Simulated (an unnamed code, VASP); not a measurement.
# AlB2As3 in VASP and in the unnamed code

The input INCAR:

```
PREC = Accurate
ENCUT = 600
EDIFF = 1E-6
ISMEAR = 0
SIGMA = 0.1
LREAL = False
LASPH = True
NELM = 100
ALGO = Normal
ISIF = 3
LWAVE = False
LCHARG = False
GGA = PE
IBRION = 2
NSW = 100
EDIFFG = -0.01
```

KPOINTS

```
Automatic mesh
0
Gamma
  12 12 4
```

The input POSCAR:

```
AlB2As3
1.0
    3.3278216486      0.0000000000      0.0000000000
   -1.6639108243      2.8819780869      0.0000000000
    0.0000000000      0.0000000000      9.2618697584
Al B As
1 2 3
Direct
    0.0000000000      0.0000000000      0.0000000000
    0.3333333333      0.6666666667      0.6670062874
    0.6666666667      0.3333333333      0.3329937126
    0.3333333333      0.6666666667      0.2279396135
    0.6666666667      0.3333333333      0.7720603865
    0.0000000000      0.0000000000      0.5000000000
```

Input for the unnamed code:

```yaml
crystal:
  lattice:
    - [3.3278216486, 0.0, 0.0]
    - [-1.6639108243, 2.8819780869, 0.0]
    - [0.0, 0.0, 9.2618697584]
  atoms:
    - { symbol: Al, position: [0.0, 0.0, 0.0] }
    - { symbol: B, position: [0.3333333333, 0.6666666667, 0.6670062874] }
    - { symbol: B, position: [0.6666666667, 0.3333333333, 0.3329937126] }
    - { symbol: As, position: [0.3333333333, 0.6666666667, 0.2279396135] }
    - { symbol: As, position: [0.6666666667, 0.3333333333, 0.7720603865] }
    - { symbol: As, position: [0.0, 0.0, 0.5] }
basis:
  ecutwfc: 420
kpoints:
  mp_grid: { grid: [12, 12, 4] }
hamiltonian:
  xc: pbe
scf:
  occupations: { method: gaussian, width: 0.1 }
output:
  forces: true
  stress: true
  eigenvalues: true
  write_density: true
  write_potential: true
  elf: true
  volumetric_format: npy
relax:
  adjacent_minimum: "off"
  f_tol: 0.01
  max_steps: 80
  cell: { stress_tol: 0.05 }
```

Change from the starting cell: species swapped into the InSn2Te3 type (P-3m1, No. 164).

Alike in both runs: task relaxation of cell and atoms; functional PBE; k mesh 12 × 12 × 4; occupations gaussian, width 0.1 eV; no spin polarisation.

|  | VASP | unnamed code |
| --- | --- | --- |
| version | VASP 6.6.1 | unnamed code |
| potentials or method | VASP PAW PBE potentials, release 64 (Al, B, As) | scalar-relativistic, plane waves, PAW |
| plane-wave cutoff (eV) | 600 | 420 |
| valence electrons in the cell | 24 | 54 |

|  | VASP | unnamed code | unnamed code less VASP |
| --- | --- | --- | --- |
| gap on the k mesh at the Fermi level, each at its own relaxed structure (eV) | none | none | - |
| relaxed volume (Å³/atom) | 14.86 | 14.86 | -0.001 |
| relaxed length of the cell vector where the two differ most in proportion (Å) | 9.402 | 9.416 | +0.0137 |

A gap of «none» marks a metal or a gap that the smearing closes. VASP's potentials hold 24 valence electrons a cell and the unnamed code's 54, so a difference there can come from the potentials and not from the codes.

How long it took:

- unnamed code: 86 s of wall time on 1 thread of an Arm Neoverse V1, started by `dft run input.yaml --threads 1 --pin off --max-ram 2560MiB --backend cpu --events-out ev --progress --plain --runs-dir out`.

Each run was timed once on a shared host, so it is rough. The unnamed code's time covers its whole relaxation, of 6 steps. The unnamed code was a development build.
